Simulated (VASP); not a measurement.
# TaN (Cm) in VASP: single point with r2SCAN

Aim: the single point of TaN with r2SCAN.

All numbers are computed with VASP 6.6.1; they aren't measurements. Logs are shortened: lines on timing, memory, paths and dates and some standing lists are left out, and cuts for length are marked.

## (1) The cell of the first run

The structure is monoclinic, space group Cm (No. 8). Conventional cell: a = 4.358 Å, b = 4.358 Å, c = 3.082 Å, α = 90.00°, β = 135.00°, γ = 90.00°. Ta (site symmetry m) has 4 N at 1.74 to 2.24 Å within 2.3 Å. N (site symmetry m) has 4 Ta at 1.74 to 2.24 Å within 2.3 Å.

## (2) Single point, r2SCAN (atom 2 (N) moved by (-0.450, -0.225) A along y and z)

Contents of POSCAR:

```
TaN
1.0
    0.0000000000      2.1790000000      2.1790000000
    2.1790000000      0.0000000000      2.1790000000
    2.1790000000      2.1790000000      0.0000000000
Ta N
1 1
Direct
    0.5000000000      0.5000000000      0.5000000000
   -0.1548875631      0.0516291877     -0.0516291877
```

Contents of INCAR.step1:

```
PREC = Accurate ; ENCUT = 520
ISMEAR = 0 ; SIGMA = 0.15
LREAL = False ; LASPH = True
NELM = 100 ; NBANDS = 15
GGA = PE ; ALGO = Normal
EDIFF = 1E-4 ; LWAVE = True
LCHARG = False
```

Contents of INCAR.step2:

```
PREC = Accurate ; ENCUT = 520
EDIFF = 1E-6 ; ISMEAR = 0
SIGMA = 0.15 ; LREAL = False
LASPH = True ; NELM = 100
ALGO = Normal ; ISIF = 2
LWAVE = False ; LCHARG = True
METAGGA = R2SCAN ; LMIXTAU = True
LELF = True ; LVHAR = True
NBANDS = 15 ; ISTART = 1
```

Contents of KPOINTS:

```
regular mesh
0
Gamma
  18 18 18
```

Potentials or basis: VASP PAW PBE potentials, release 64 (Ta_pv, N).

On the command line:

```console
> cat potpaw_PBE.64/Ta_pv/POTCAR potpaw_PBE.64/N/POTCAR > POTCAR
> cp INCAR.step1 INCAR
> mpirun -np 1 vasp_std > vasp.out
> cp INCAR.step2 INCAR
> mpirun -np 1 vasp_std > vasp.out
```

OUTCAR:

```text
PREC = Accurate
   ENCUT = 520
   EDIFF = 1E-6
   ISMEAR = 0
   LREAL = False
   LASPH = True
   NELM = 100
   ISIF = 2
   METAGGA = R2SCAN
   ISTART = 1

 ion  position               nearest neighbor table
   1  0.500  0.500  0.500-   2 1.74   2 2.01   2 2.24   2 2.24   2 2.45   2 2.64
   2  0.845  0.052  0.948-   1 1.74   1 2.01   1 2.24   1 2.24   1 2.45   1 2.64

  LATTYP: Found a face centered cubic cell.
 ALAT       =     4.3580000000

  Lattice vectors:

 A1 = (   0.0000000000,   2.1790000000,   2.1790000000)
 A2 = (   2.1790000000,   0.0000000000,   2.1790000000)
 A3 = (   2.1790000000,   2.1790000000,   0.0000000000)

Analysis of symmetry for initial positions (statically):
=====================================================================
 Subroutine PRICEL returns:
 Original cell was already a primitive cell.

 Routine SETGRP: Setting up the symmetry group for a
 face centered cubic supercell.

 Subroutine GETGRP returns: Found  2 space group operations
 (whereof  2 operations were pure point group operations)
 out of a pool of 48 trial point group operations.

The static configuration has the point symmetry C_1h.

Analysis of symmetry for dynamics (positions and initial velocities):
=====================================================================
 Subroutine PRICEL returns:
 Original cell was already a primitive cell.

 Routine SETGRP: Setting up the symmetry group for a
 face centered cubic supercell.

 Subroutine GETGRP returns: Found  2 space group operations
 (whereof  2 operations were pure point group operations)
 out of a pool of 48 trial point group operations.

The dynamic configuration has the point symmetry C_1h.

 Subroutine INISYM returns: Found  2 space group operations
 (whereof  2 operations are pure point group operations),
 and found     1 'primitive' translations

----------------------------------------------------------------------------------------

                                     Primitive cell

  volume of cell :      20.6920

  direct lattice vectors                    reciprocal lattice vectors
     0.000000000  2.179000000  2.179000000    -0.229463056  0.229463056  0.229463056
     2.179000000  0.000000000  2.179000000     0.229463056 -0.229463056  0.229463056
     2.179000000  2.179000000  0.000000000     0.229463056  0.229463056 -0.229463056

  length of vectors
     3.081571352  3.081571352  3.081571352     0.397441672  0.397441672  0.397441672

  position of ions in fractional coordinates (direct lattice)
     0.500000000  0.500000000  0.500000000
[... 83 lines left out ...]
   NFREE  =      0    steps in history (QN), initial steepest desc. (CG)
   ISIF   =      2    stress and relaxation
   ISYM   =      2    0-nonsym 1-usesym 2-fastsym
   POTIM  = 0.5000    time-step for ionic-motion
   TEBEG  =    0.0;   TEEND  =   0.0 temperature during run
   PSTRESS=    0.0 pullay stress
   NELECT =      16.0000    total number of electrons
   NUPDOWN=      -1.0000    fix difference up-down
   EMIN   =  10.00;   EMAX   =-10.00  energy-range for DOS
   EFERMI =   0.00;   METHOD = LEGACY
   ISMEAR =     0;   SIGMA  =   0.15  broadening in eV -4-tet -1-fermi 0-gaus
   EFERMI_NEDOS =   21; number of points for ismear=-14 and -15
   IALGO  =     38    algorithm
   IMIX   =      4    mixing-type and parameters
     AMIX     =   0.40;   BMIX     =  1.00
     AMIX_MAG =   1.60;   BMIX_MAG =  1.00
  volume/ion in A,a.u.               =      10.35        69.82
  Fermi-wavevector in a.u.,A,eV,Ry     =   1.502615  2.839530 30.719922  2.257851
  Thomas-Fermi vector in A             =   2.613832
   LORBIT       =      0    0 simple, 1 ext, 2 COOP (PROOUT), +10 PAW based schemes
   METAGGA = R2SCAN    functional components
   LHFCALC =     F    Hartree Fock is set to
   AEXX    =    0.0000 exact exchange contribution
   IVDW    =     0    specifies the selected vdW correction
   LEPSILON=     F    determine dielectric tensor
   LRPA    =     F    only Hartree local field effects (RPA)
 non-spin polarized calculation
 Gauss-broadening in eV      SIGMA  =   0.15
  energy-cutoff  :      520.00
  volume of cell :       20.69
 maximum number of plane-waves:       568
   NGX = 11   NGY = 11   NGZ = 11

 number of electron      16.0000000 magnetization

 Free energy of the ion-electron system (eV)
  ---------------------------------------------------
  ext. energy  EPLUGINS =         0.00000000
  ---------------------------------------------------
  free energy    TOTEN  =       -57.88416288 eV

  energy without entropy =      -57.87486105  energy(sigma->0) =      -57.87951197

 E-fermi :   9.6350     XC(G=0): -14.5097

 val. band max:        9.6309172382   @ k =   0.2222   0.0556  -0.1667
 cond. band min:       9.6351631003   @ k =  -0.3889   0.3889   0.5000
 fundamental gap:      0.0042458620
 Fermi energy:         9.6349504764

 k-point     1 :       0.0000    0.0000    0.0000
  band No.  band energies     occupation
      1     -27.3044      2.00000
      2     -26.8503      2.00000
      3     -26.7740      2.00000
      4     -10.3328      2.00000
      5       2.5683      2.00000
      6       3.0760      2.00000
      7       3.1072      2.00000
      8       7.7749      2.00000
      9       9.7735      0.19160
     10      11.0122      0.00000
     11      11.0763      0.00000
     12      12.6983      0.00000
     13      14.7160      0.00000
     14      19.3161      0.00000
[... 401 lines left out ...]
      2     -26.8965      2.00000
      3     -26.8296      2.00000
      4     -10.0686      2.00000
      5       1.9405      2.00000
      6       2.9195      2.00000
      7       3.4631      2.00000
      8       7.9160      2.00000
      9       9.1382      2.00000
     10      10.1734      0.00000
     11      12.2486      0.00000
     12      13.5797      0.00000
     13      15.4860      0.00000
     14      20.2434      0.00000
     15      20.3254      0.00000

 [... further k-points ...]
[... 5 lines left out ...]
  --------------------------------------------------------------------------------------
  -------------------------------------------------------------------------------------
  Total        1.8323472     17.2607664      4.5892557      0.0000000     -2.5553903      0.0000000
  in kB      141.8785215   1336.5000280    355.3457686      0.0000000   -197.8637091      0.0000000
  external PRESSURE =     611.2414394 kB  Pullay stress =       0.0000000 kB

 VOLUME and BASIS-vectors are now :
 -----------------------------------------------------------------------------
  energy-cutoff  :      520.00
  volume of cell :       20.69
      direct lattice vectors                 reciprocal lattice vectors
     0.000000000  2.179000000  2.179000000    -0.229463056  0.229463056  0.229463056
     2.179000000  0.000000000  2.179000000     0.229463056 -0.229463056  0.229463056
     2.179000000  2.179000000  0.000000000     0.229463056  0.229463056 -0.229463056

 POSITION                                       TOTAL-FORCE (eV/Angst)
 -----------------------------------------------------------------------------------
      2.17900      2.17900      2.17900         0.000000     -9.009396     -1.859786
      2.17900      3.90800      1.95400         0.000000      9.009396      1.859786
 -----------------------------------------------------------------------------------
    total drift:                                0.000003     -0.000281     -0.000104

  FREE ENERGIE OF THE ION-ELECTRON SYSTEM (eV)
  ---------------------------------------------------
  free  energy   TOTEN  =       -57.8841628814 eV

  energy  without entropy=      -57.8748610549  energy(sigma->0) =      -57.87951197
```

OSZICAR.step1:

```text
N       E                     dE             d eps       ncg     rms          rms(c)
DAV:   1     0.918254452184E+02    0.91825E+02   -0.85439E+03 46532   0.110E+03
DAV:   2    -0.205500521294E+02   -0.11238E+03   -0.10617E+03 57287   0.307E+02
DAV:   3    -0.231802627488E+02   -0.26302E+01   -0.26177E+01 51667   0.455E+01
DAV:   4    -0.231900532541E+02   -0.97905E-02   -0.97880E-02 61516   0.299E+00
DAV:   5    -0.231901152965E+02   -0.62042E-04   -0.62040E-04 52438   0.212E-01    0.322E+01
DAV:   6    -0.200831603927E+02    0.31070E+01   -0.64140E+00 59198   0.287E+01    0.133E+01
DAV:   7    -0.200502471157E+02    0.32913E-01   -0.73229E-01 51960   0.690E+00    0.885E+00
DAV:   8    -0.200271409094E+02    0.23106E-01   -0.86264E-02 57504   0.242E+00    0.110E+00
DAV:   9    -0.200212317541E+02    0.59092E-02   -0.14488E-02 52667   0.106E+00    0.236E-01
DAV:  10    -0.200212012688E+02    0.30485E-04   -0.13284E-03 53605   0.410E-01    0.329E-02
DAV:  11    -0.200211776325E+02    0.23636E-04   -0.62319E-05 31858   0.937E-02
   1 F= -.20021178E+02 E0= -.20016247E+02  d E =-.986210E-02
```

Run time: 7.4 min. Hardware: 1 thread of Intel Xeon 6975P-C (Granite Rapids), shared host; peak memory 0.56 GiB.

Results:

```yaml
Free_energy: -57.8842 eV
Pressure: 61.1 GPa
Largest_force: 9.199 eV/Å
Band_gap_on_the_k_mesh: zero (bands 8 and 9 overlap by 2.92 eV)
```

Forces on the atoms (eV/Å):
```
Ta   0.000 -9.009 -1.860
N    0.000  9.009  1.860
```

Levels at points of the mesh, in eV from the Fermi level:
| k point | band 5 | band 6 | band 7 | band 8 | band 9 | band 10 | band 11 | band 12 |
| --- | --- | --- | --- | --- | --- | --- | --- | --- |
| (0.00, 0.00, 0.00) | -7.07 | -6.56 | -6.53 | -1.86 | 0.14 | 1.38 | 1.44 | 3.06 |
| (0.50, 0.00, 0.00) | -10.39 | -8.36 | -7.91 | 0.92 | 2.12 | 3.15 | 5.05 | 7.54 |
| (0.00, 0.50, 0.00) | -10.70 | -7.63 | -6.76 | 0.35 | 0.87 | 3.03 | 3.73 | 5.69 |
| (0.50, 0.50, 0.00) | -8.71 | -6.99 | -5.56 | -0.89 | 3.57 | 3.89 | 4.16 | 4.44 |
| (0.00, 0.50, 0.50) | -8.93 | -7.08 | -5.87 | -0.05 | 3.41 | 4.01 | 4.16 | 4.48 |
| (0.50, 0.00, 0.50) | -7.07 | -6.36 | -5.19 | -3.26 | 1.70 | 3.19 | 4.04 | 4.16 |

Caveat: the cell differs from its parent crystal (atom 2 (N) moved by (-0.450, -0.225) A along y and z); the stress differs along the axes, from 14 to 134 GPa; the PAW data sets were made with another functional, which shifts forces and pressure a little; spin-orbit coupling is left out, which moves the levels of the heavy elements.
